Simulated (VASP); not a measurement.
Input of a VASP 6.6.1 run:

INCAR

```
  PREC = Accurate
  ENCUT = 520
  EDIFF = 1E-7
  ISMEAR = 0
  SIGMA = 0.1
  LREAL = False
  LASPH = True
  NELM = 100
  ALGO = Normal
  ISIF = 2
  LWAVE = False
  LCHARG = True
  GGA = CA
  LELF = True
  LVHAR = True
  NBANDS = 16
```

KPOINTS

```
regular mesh
0
Gamma
  9 9 9
```

File POSCAR:

```
LiMg2
1.0
    2.6767055719      1.5453966825      4.9301276663
   -2.6767055719      1.5453966825      4.9301276663
    0.0000000000     -3.0907933650      4.9301276663
Li Mg
2 4
Direct
    0.8332767356      0.8332767356      0.8332767356
    0.1667232644      0.1667232644      0.1667232644
    0.3300522327      0.0000000000      0.6699477673
    0.0000000000      0.6699477673      0.3300522327
    0.5000000000      0.5000000000      0.5000000000
    0.6699477673      0.3300522327      0.0000000000
```

Potentials or basis: VASP PAW LDA potentials, release 64 (Li_sv, Mg).

Run with:

```sh
$ cat potpaw_LDA.64/Li_sv/POTCAR potpaw_LDA.64/Mg/POTCAR > POTCAR
$ mpirun -np 1 vasp_std > vasp.out
```

**Question.** What does it give for the largest force?

**Answer.** 0.003 eV/Å.

**Question.** Estimate the band gap on the k mesh.

**Answer.** Zero (bands 7 and 8 overlap by 1.64 eV).

Forces on the atoms (eV/Å):
```
Li   0.000  0.000 -0.003
Li   0.000  0.000  0.003
Mg   0.001  0.002  0.000
Mg   0.001 -0.002  0.000
Mg   0.000  0.000  0.000
Mg  -0.002  0.000  0.000
```

The LDA single point behind this (6 atoms in its input) needed 93 s on one MPI rank of Intel Xeon 6975P-C (Granite Rapids). The host was shared with other jobs.
